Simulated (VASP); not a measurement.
# Hf2TaN4 (P4/mmm) in VASP: single point with PBE

Aim: the single point of Hf2TaN4 with PBE.

All numbers are computed with VASP 6.6.1; they aren't measurements. Logs are shortened: lines on timing, memory, paths and dates and some standing lists are left out, and cuts for length are marked.

### Step 1. The cell of the first run

The structure is tetragonal, space group P4/mmm (No. 123). Conventional cell: a = 5.342 Å, b = 5.342 Å, c = 3.041 Å, α = 90.00°, β = 90.00°, γ = 90.00°. Hf (site symmetry mmm) has 8 N at 2.43 Å and 2 Hf at 3.04 Å and 4 Ta at 3.07 Å within 3.2 Å. Within 2.6 Å of Ta (site symmetry 4/mmm) lie 4 N at 1.99 Å. N (site symmetry m2m) has 1 Ta at 1.99 Å and 4 Hf at 2.43 Å and 2 N at 2.53 Å within 2.6 Å.

The cell was generated, and may not be a known phase.

### Step 2. Single point, PBE

Contents of INCAR:

```
PREC = Accurate
ENCUT = 600
EDIFF = 1E-6
ISMEAR = 0
SIGMA = 0.15
LREAL = False
LASPH = True
NELM = 120
ALGO = Normal
ISIF = 2
LWAVE = False
LCHARG = False
GGA = PE
NBANDS = 34
GGA_COMPAT = False
```

Contents of KPOINTS:

```
Automatic mesh
0
Gamma
  2 2 4
```

Contents of POSCAR:

```
Hf2TaN4
1.0
    5.3417657754      0.0000000000      0.0000000000
    0.0000000000      5.3417657754      0.0000000000
    0.0000000000      0.0000000000      3.0414853006
Hf Ta N
2 1 4
Direct
    0.0000000000      0.5000000000      0.5000000000
    0.5000000000      0.0000000000      0.5000000000
    0.0000000000      0.0000000000      0.0000000000
    0.2630409679      0.2630409679      0.0000000000
    0.7369590321      0.2630409679      0.0000000000
    0.7369590321      0.7369590321      0.0000000000
    0.2630409679      0.7369590321      0.0000000000
```

Potentials or basis: VASP PAW PBE potentials, release 64 (Hf_pv, Ta_pv, N).

Launch:

```sh
$ cat potpaw_PBE.64/Hf_pv/POTCAR potpaw_PBE.64/Ta_pv/POTCAR potpaw_PBE.64/N/POTCAR > POTCAR
$ mpirun -np 1 vasp_std > vasp.out
```

OUTCAR:

```text
PREC = Accurate
   ENCUT = 600
   EDIFF = 1E-6
   ISMEAR = 0
   LREAL = False
   LASPH = True
   NELM = 120
   ISIF = 2
   GGA = PE

 ion  position               nearest neighbor table
   1  0.000  0.500  0.500-   4 2.43   5 2.43   6 2.43   7 2.43   4 2.43   5 2.43   6 2.43   7 2.43
                             3 3.07   3 3.07   3 3.07   3 3.07   2 3.78   2 3.78   2 3.78   2 3.78
   2  0.500  0.000  0.500-   4 2.43   5 2.43   6 2.43   7 2.43   4 2.43   5 2.43   6 2.43   7 2.43
                             3 3.07   3 3.07   3 3.07   3 3.07   1 3.78   1 3.78   1 3.78   1 3.78
   3  0.000  0.000  0.000-   4 1.99   5 1.99   6 1.99   7 1.99   1 3.07   2 3.07   1 3.07   2 3.07
                             1 3.07   1 3.07   2 3.07   2 3.07
   4  0.263  0.263  0.000-   3 1.99   2 2.43   1 2.43   1 2.43   2 2.43
   5  0.737  0.263  0.000-   3 1.99   2 2.43   1 2.43   1 2.43   2 2.43
   6  0.737  0.737  0.000-   3 1.99   2 2.43   1 2.43   1 2.43   2 2.43
   7  0.263  0.737  0.000-   3 1.99   2 2.43   1 2.43   1 2.43   2 2.43

  LATTYP: Found a simple tetragonal cell.
 ALAT       =     5.3417657754
 C/A-ratio  =     0.5693782596

  Lattice vectors:

 A1 = (   5.3417657754,   0.0000000000,   0.0000000000)
 A2 = (   0.0000000000,   5.3417657754,   0.0000000000)
 A3 = (   0.0000000000,   0.0000000000,   3.0414853006)

Analysis of symmetry for initial positions (statically):
=====================================================================
 Subroutine PRICEL returns:
 Original cell was already a primitive cell.

 Routine SETGRP: Setting up the symmetry group for a
 simple tetragonal supercell.

 Subroutine GETGRP returns: Found 16 space group operations
 (whereof 16 operations were pure point group operations)
 out of a pool of 16 trial point group operations.

The static configuration has the point symmetry D_4h.

Analysis of symmetry for dynamics (positions and initial velocities):
=====================================================================
 Subroutine PRICEL returns:
 Original cell was already a primitive cell.

 Routine SETGRP: Setting up the symmetry group for a
 simple tetragonal supercell.

 Subroutine GETGRP returns: Found 16 space group operations
 (whereof 16 operations were pure point group operations)
 out of a pool of 16 trial point group operations.

The dynamic configuration has the point symmetry D_4h.

 Subroutine INISYM returns: Found 16 space group operations
 (whereof 16 operations are pure point group operations),
 and found     1 'primitive' translations

----------------------------------------------------------------------------------------

                                     Primitive cell

  volume of cell :      86.7871

  direct lattice vectors                    reciprocal lattice vectors
     5.341765775  0.000000000  0.000000000     0.187204015  0.000000000  0.000000000
     0.000000000  5.341765775  0.000000000     0.000000000  0.187204015  0.000000000
     0.000000000  0.000000000  3.041485301     0.000000000  0.000000000  0.328786728

  length of vectors
     5.341765775  5.341765775  3.041485301     0.187204015  0.187204015  0.328786728

  position of ions in fractional coordinates (direct lattice)
     0.000000000  0.500000000  0.500000000
     0.500000000  0.000000000  0.500000000
     0.000000000  0.000000000  0.000000000
     0.263040968  0.263040968  0.000000000
     0.736959032  0.263040968  0.000000000
     0.736959032  0.736959032  0.000000000
     0.263040968  0.736959032  0.000000000

  ion indices of the primitive-cell ions
   primitive index   ion index
                 1           1
                 2           2
                 3           3
                 4           4
                 5           5
                 6           6
                 7           7

----------------------------------------------------------------------------------------

 KPOINTS: Automatic mesh

Automatic generation of k-mesh.
 Grid dimensions read from file:
 generate k-points for:    2    2    4

 Generating k-lattice:

  Cartesian coordinates                     Fractional coordinates (reciprocal lattice)
     0.093602007  0.000000000  0.000000000     0.500000000  0.000000000  0.000000000
     0.000000000  0.093602007  0.000000000     0.000000000  0.500000000  0.000000000
     0.000000000  0.000000000  0.082196682     0.000000000  0.000000000  0.250000000

  Length of vectors
     0.093602007  0.093602007  0.082196682

  Shift w.r.t. Gamma in fractional coordinates (k-lattice)
     0.000000000  0.000000000  0.000000000

 Subroutine IBZKPT returns following result:
 ===========================================

 Found      9 irreducible k-points:

 Following reciprocal coordinates:
            Coordinates               Weight
  0.000000  0.000000  0.000000      1.000000
  0.500000  0.000000  0.000000      2.000000
  0.500000  0.500000  0.000000      1.000000
  0.000000  0.000000  0.250000      2.000000
  0.500000  0.000000  0.250000      4.000000
  0.500000  0.500000  0.250000      2.000000
  0.000000  0.000000  0.500000      1.000000
  0.500000  0.000000  0.500000      2.000000
  0.500000  0.500000  0.500000      1.000000
   k-points           NKPTS =      9   k-points in BZ     NKDIM =      9   number of bands    NBANDS=     34
   number of dos      NEDOS =    301   number of ions     NIONS =      7
   total plane-waves  NPLWV =  55296
   dimension x,y,z NGX =    48 NGY =   48 NGZ =   24
   dimension x,y,z NGXF=    96 NGYF=   96 NGZF=   48
   ions per type =               2   1   4
   NGX,Y,Z   is equivalent  to a cutoff of  14.94, 14.94, 13.12 a.u.
   NGXF,Y,Z  is equivalent  to a cutoff of  29.88, 29.88, 26.24 a.u.
 SYSTEM =  unknown system
   PREC   = accura    normal or accurate (medium, high low for compatibility)
   ISTART =      0    job   : 0-new  1-cont  2-samecut
   ICHARG =      2    charge: 1-file 2-atom 10-const
   ISPIN  =      1    spin polarized calculation?
   LNONCOLLINEAR =      F non collinear calculations
   LSORBIT =      F    spin-orbit coupling
   LASPH  =      T    aspherical Exc in radial PAW
   ENCUT  =  600.0 eV  44.10 Ry    6.64 a.u.  10.67 10.67  6.07*2*pi/ulx,y,z
   NELM   =    120;   NELMIN=  2; NELMDL= -5     # of ELM steps
   EDIFF  = 0.1E-05   stopping-criterion for ELM
   LREAL  =      F    real-space projection
[... 7 lines left out ...]
   TEBEG  =    0.0;   TEEND  =   0.0 temperature during run
   PSTRESS=    0.0 pullay stress
   NELECT =      51.0000    total number of electrons
   NUPDOWN=      -1.0000    fix difference up-down
   EMIN   =  10.00;   EMAX   =-10.00  energy-range for DOS
   EFERMI =   0.00;   METHOD = LEGACY
   ISMEAR =     0;   SIGMA  =   0.15  broadening in eV -4-tet -1-fermi 0-gaus
   EFERMI_NEDOS =   21; number of points for ismear=-14 and -15
   IALGO  =     38    algorithm
   IMIX   =      4    mixing-type and parameters
     AMIX     =   0.40;   BMIX     =  1.00
     AMIX_MAG =   1.60;   BMIX_MAG =  1.00
  volume/ion in A,a.u.               =      12.40        83.67
  Fermi-wavevector in a.u.,A,eV,Ry     =   1.371239  2.591266 25.582978  1.880296
  Thomas-Fermi vector in A             =   2.496953
   LORBIT       =      0    0 simple, 1 ext, 2 COOP (PROOUT), +10 PAW based schemes
   GGA     = PE    functional components
   LHFCALC =     F    Hartree Fock is set to
   AEXX    =    0.0000 exact exchange contribution
   IVDW    =     0    specifies the selected vdW correction
   LEPSILON=     F    determine dielectric tensor
   LRPA    =     F    only Hartree local field effects (RPA)
 non-spin polarized calculation
 Gauss-broadening in eV      SIGMA  =   0.15
  energy-cutoff  :      600.00
  volume of cell :       86.79
 maximum number of plane-waves:      2928
 NGX is ok and might be reduce to    48

 number of electron      51.0000005 magnetization

 Free energy of the ion-electron system (eV)
  ---------------------------------------------------
  ext. energy  EPLUGINS =         0.00000000
  ---------------------------------------------------
  free energy    TOTEN  =       -68.55219295 eV

  energy without entropy =      -68.50995260  energy(sigma->0) =      -68.53107277

 E-fermi :   5.5328     XC(G=0): -11.9103

 val. band max:        5.4690449954   @ k =   0.0000   0.0000   0.0000
 cond. band min:       5.5519267661   @ k =   0.0000   0.0000   0.5000
 fundamental gap:      0.0828817707
 Fermi energy:         5.5327853219

 k-point     1 :       0.0000    0.0000    0.0000
  band No.  band energies     occupation
      1     -28.8252      2.00000
      2     -28.8252      2.00000
      3     -28.1575      2.00000
      4     -25.8335      2.00000
      5     -25.8335      2.00000
      6     -25.7675      2.00000
[... 26 lines left out ...]
     33      10.0413      0.00000
     34      11.0061      0.00000

 k-point     2 :       0.5000    0.0000    0.0000
  band No.  band energies     occupation
      1     -28.8230      2.00000
      2     -28.7815      2.00000
      3     -28.1552      2.00000
      4     -25.8835      2.00000
      5     -25.8101      2.00000
      6     -25.7956      2.00000
[... 26 lines left out ...]
     33       9.8741      0.00000
     34      10.1961      0.00000

 k-point     3 :       0.5000    0.5000    0.0000
  band No.  band energies     occupation
      1     -28.7794      2.00000
      2     -28.7794      2.00000
      3     -28.1530      2.00000
      4     -25.9395      2.00000
      5     -25.8501      2.00000
      6     -25.8264      2.00000
[... 26 lines left out ...]
     33       9.6222      0.00000
     34       9.8632      0.00000
[... 149 lines left out ...]
 k-point     8 :       0.5000    0.0000    0.5000
  band No.  band energies     occupation
      1     -28.7530      2.00000
      2     -28.7256      2.00000
      3     -28.6318      2.00000
      4     -26.3162      2.00000
      5     -26.2730      2.00000
      6     -25.7853      2.00000
[... 26 lines left out ...]
     33      10.7756      0.00000
     34      10.7856      0.00000

 k-point     9 :       0.5000    0.5000    0.5000
  band No.  band energies     occupation
      1     -28.7527      2.00000
      2     -28.7527      2.00000
      3     -28.6474      2.00000
      4     -26.2728      2.00000
      5     -26.2728      2.00000
      6     -25.7810      2.00000
[... 26 lines left out ...]
     33      10.4193      0.00000
     34      11.4092      0.00000

------------------------ aborting loop because EDIFF is reached ----------------------------------------

  FORCE on cell =-STRESS in cart. coord.  units (eV):
  Direction    XX          YY          ZZ          XY          YZ          ZX
  --------------------------------------------------------------------------------------
  -------------------------------------------------------------------------------------
  Total       -0.6896519     -0.6896519     -1.1995594      0.0000000     -0.0000000      0.0000000
  in kB      -12.7316625    -12.7316625    -22.1450633      0.0000000     -0.0000000      0.0000000
  external PRESSURE =     -15.8694628 kB  Pullay stress =       0.0000000 kB

 VOLUME and BASIS-vectors are now :
 -----------------------------------------------------------------------------
  energy-cutoff  :      600.00
  volume of cell :       86.79
      direct lattice vectors                 reciprocal lattice vectors
     5.341765775  0.000000000  0.000000000     0.187204015  0.000000000  0.000000000
     0.000000000  5.341765775  0.000000000     0.000000000  0.187204015  0.000000000
     0.000000000  0.000000000  3.041485301     0.000000000  0.000000000  0.328786728

 POSITION                                       TOTAL-FORCE (eV/Angst)
 -----------------------------------------------------------------------------------
      0.00000      2.67088      1.52074        -0.000000     -0.000000     -0.000000
      2.67088      0.00000      1.52074        -0.000000     -0.000000     -0.000000
      0.00000      0.00000      0.00000        -0.000000     -0.000000     -0.000000
      1.40510      1.40510      0.00000         0.038015      0.038015     -0.000000
      3.93666      1.40510      0.00000        -0.038015      0.038015     -0.000000
      3.93666      3.93666      0.00000        -0.038015     -0.038015     -0.000000
      1.40510      3.93666      0.00000         0.038015     -0.038015      0.000000
 -----------------------------------------------------------------------------------
    total drift:                                0.000000      0.000000     -0.000000

  FREE ENERGIE OF THE ION-ELECTRON SYSTEM (eV)
  ---------------------------------------------------
  free  energy   TOTEN  =       -68.5521929518 eV

  energy  without entropy=      -68.5099525959  energy(sigma->0) =      -68.53107277
```

It took 39 s on 1 thread of Intel Xeon 8481C, shared host; peak memory 0.23 GiB.

What came out:

```
Free energy            : -68.5522 eV
Pressure               : -1.6 GPa
Largest force          : 0.054 eV/Å
Band gap on the k mesh : zero (an odd number of electrons rules out a gap without spin polarisation)
```

Forces in eV/Å, atoms in the order of the input:
```
Hf   0.000  0.000  0.000
Hf   0.000  0.000  0.000
Ta   0.000  0.000  0.000
N    0.038  0.038  0.000
N   -0.038  0.038  0.000
N   -0.038 -0.038  0.000
N    0.038 -0.038  0.000
```

Levels at points of the mesh, in eV from the Fermi level:
```tsv
k point	band 24	band 25	band 26	band 27	band 28	band 29
(0.00, 0.00, 0.00)	-0.75	-0.57	-0.15	-0.06	-0.06	1.99
(0.50, 0.00, 0.00)	-1.78	-1.73	0.19	0.26	0.38	2.73
(0.50, 0.50, 0.00)	-2.07	-2.01	-2.01	0.51	0.51	3.16
(0.00, 0.00, 0.50)	0.02	0.04	0.04	1.73	1.73	2.49
(0.50, 0.00, 0.50)	-1.53	-0.70	0.78	1.05	1.37	4.13
(0.50, 0.50, 0.50)	-0.83	-0.83	-0.41	-0.41	3.52	3.55
```

Caveat: the k points lie up to 0.59 Å⁻¹ apart, too coarse for converged energies and pressures of a metal; spin-orbit coupling is left out, which moves the levels of the heavy elements; an odd number of electrons without spin polarisation forces a metal; a magnetic or distorted state may lie lower.

The gap in the log of VASP goes by the Fermi energy; the results here count the filled bands.